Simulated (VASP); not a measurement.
Set up this calculation in VASP 6.6.1, as the native input.

```
Task                   : single point
Functional             : r2SCAN
Potentials or basis    : VASP PAW PBE potentials, release 64 (Si, O, S)
Cutoff                 : 520 eV
k mesh                 : 12 × 12 × 1
Occupations            : fermi-dirac, width 0.02 eV
Spin                   : no spin polarisation
Dipole correction      : yes
Further INCAR settings : ALGO = Normal; EDIFF = 1e-06; NBANDS = 15
```

The system is SiSO, a slab with vacuum.

```
Si O S
1.0
     2.93448    0.00000    0.00000
    -1.46724    2.54133    0.00000
     0.00000    0.00000   28.74923
Si O S
1 1 1
Direct
  0.33333 0.66667 0.31846
  0.66667 0.33333 0.35375
  0.66667 0.33333 0.26694
```

One way to write it, as run:

POSCAR

```
SiSO
1.0
    2.9344772862      0.0000000000      0.0000000000
   -1.4672386431      2.5413318767      0.0000000000
    0.0000000000      0.0000000000     28.7492293624
Si O S
1 1 1
Direct
    0.3333333333      0.6666666667      0.3184609592
    0.6666666667      0.3333333333      0.3537518450
    0.6666666667      0.3333333333      0.2669428045
```

INCAR.step1

```
SYSTEM = SiSO
ALGO = Normal
DIPOL = 0.5 0.5 0.313
EDIFF = 1E-4
ENCUT = 520
GGA = PE
IDIPOL = 3
ISMEAR = -1
LASPH = .True.
LCHARG = .False.
LDIPOL = .True.
LREAL = .False.
LWAVE = .True.
NBANDS = 15
NELM = 60
PREC = Accurate
SIGMA = 0.02
```

INCAR.step2

```
SYSTEM = SiSO
ALGO = Normal
DIPOL = 0.5 0.5 0.313
EDIFF = 1E-6
ENCUT = 520
IDIPOL = 3
ISIF = 2
ISMEAR = -1
ISTART = 1
LASPH = .True.
LCHARG = .False.
LDIPOL = .True.
LMIXTAU = .True.
LREAL = .False.
LWAVE = .False.
METAGGA = R2SCAN
NBANDS = 15
NELM = 60
PREC = Accurate
SIGMA = 0.02
```

KPOINTS

```
k-points
0
Gamma
  12 12 1
  0 0 0
```

Potentials or basis: VASP PAW PBE potentials, release 64 (Si, O, S).

Run with:

```bash
$ cat potpaw_PBE.64/Si/POTCAR potpaw_PBE.64/O/POTCAR potpaw_PBE.64/S/POTCAR > POTCAR
$ cp INCAR.step1 INCAR
$ mpirun -np 1 vasp_std > vasp.out
$ cp INCAR.step2 INCAR
$ mpirun -np 1 vasp_std > vasp.out
```

It gave:

```yaml
Largest_force: 0.067 eV/Å
Band_gap_on_the_k_mesh: 0.21 eV, direct
```

Caveat: the PAW data sets were made with another functional, which shifts forces and pressure a little.

Run time: 2.4 min on 1 thread of Intel(R) Xeon(R) 6975P-C (Granite Rapids), with other jobs on the host, peak memory 0.41 GiB.
